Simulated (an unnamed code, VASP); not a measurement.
InSe2: VASP beside the unnamed code

```
In Se
1.0
     3.80763    0.00000    0.00000
     0.00000    3.80763    0.00000
     0.00000    0.00000    9.21711
In Se
2 4
Direct
  0.00000 0.50000 0.70166
  0.50000 0.00000 0.29834
  0.00000 0.50000 0.36718
  0.50000 0.00000 0.63282
  0.00000 0.00000 0.00000
  0.50000 0.50000 0.00000
```

Alike in both runs: functional LDA; k mesh 10 × 10 × 4; occupations gaussian, width 0.1 eV; no spin polarisation.

The unnamed code relaxed the structure, and its values are those at the end. VASP's run is a single point on that final structure, the one shown.

```csv
,VASP,unnamed code
version,VASP 6.6.1,unnamed code
potentials or method,"VASP PAW LDA potentials, release 64 (In_d, Se)","scalar-relativistic, plane waves, PAW"
plane-wave cutoff (eV),500,420
valence electrons in the cell,50,90
```

VASP gave:

- gap on the k mesh at the Fermi level (eV): none
- pressure (GPa): 0.2

Q: Which values does the unnamed code return?

A: gap on the k mesh at the Fermi level (eV): none; pressure (GPa): 0.0.

LDA's correlation is that of Perdew and Zunger in VASP and of Perdew and Wang (1992) in the unnamed code. A gap of «none» marks a metal or a gap that the smearing closes. VASP's potentials hold 50 valence electrons a cell and the unnamed code's 90, so a difference there can come from the potentials and not from the codes.

How long it took:

|  | VASP | unnamed code |
| --- | --- | --- |
| wall time | not given | 224 s |
| run on | 1 core | 1 thread |
| processor | AMD EPYC 9R45 (Zen 5) | Intel Xeon Platinum 8259CL (Skylake/Cascade Lake) |
| launch command | `mpirun -np 1 vasp_std > vasp.out` | `dft run input.yaml --threads 1 --pin off --max-ram 2560MiB --backend cpu --events-out ev --progress --plain --runs-dir out` |

Each time is that of a single run on a shared host, so it is rough. The unnamed code's time covers its whole relaxation, of 6 steps. The unnamed code was a development build.
